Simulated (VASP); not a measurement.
A run of VASP 6.6.1 is set up as follows.

File INCAR:

```
PREC = Accurate
ENCUT = 600
EDIFF = 1E-7
ISMEAR = 0
SIGMA = 0.1
LREAL = F
LASPH = T
NELM = 60
ALGO = Normal
ISIF = 4
LWAVE = F
LCHARG = F
GGA = PE
IBRION = 2
NSW = 50
EDIFFG = -0.01
```

Contents of KPOINTS:

```
Automatic mesh
0
Gamma
  12 12 6
```

Contents of POSCAR:

```
Hf2TiN3
1.0
    3.2270042047      0.0000000000      0.0000000000
   -1.6135021023      2.7946676194      0.0000000000
    0.0000000000      0.0000000000      7.8195294204
Hf Ti N
2 1 3
Direct
    0.3333333333      0.6666666667      0.6759215505
    0.6666666667      0.3333333333      0.3240784495
    0.0000000000      0.0000000000      0.0000000000
    0.6666666667      0.3333333333      0.8410238073
    0.0000000000      0.0000000000      0.5000000000
    0.3333333333      0.6666666667      0.1589761927
```

Potentials or basis: VASP PAW PBE potentials, release 64 (Hf_pv, Ti_sv, N).

Run with:

```bash
$ cat potpaw_PBE.64/Hf_pv/POTCAR potpaw_PBE.64/Ti_sv/POTCAR potpaw_PBE.64/N/POTCAR > POTCAR
$ mpirun -np 1 vasp_std > vasp.out
```

Question: What does it give for the band gap on the k mesh?

Answer: Zero (an odd number of electrons rules out a gap without spin polarisation).

Forces on the atoms (eV/Å):
```
Hf   0.000  0.000 -0.007
Hf   0.000  0.000  0.007
Ti   0.000  0.000  0.000
N    0.000  0.000 -0.003
N    0.000  0.000  0.000
N    0.000  0.000  0.003
```

Caveat: spin-orbit coupling is left out, which moves the levels of the heavy elements; an odd number of electrons without spin polarisation forces a metal; a magnetic or distorted state may lie lower.

Cost: the PBE cell relaxation behind this (6 atoms in its input) needed 14 min of wall time on one MPI rank of Intel Xeon 8259CL. The host was shared with other jobs, which can slow a run.
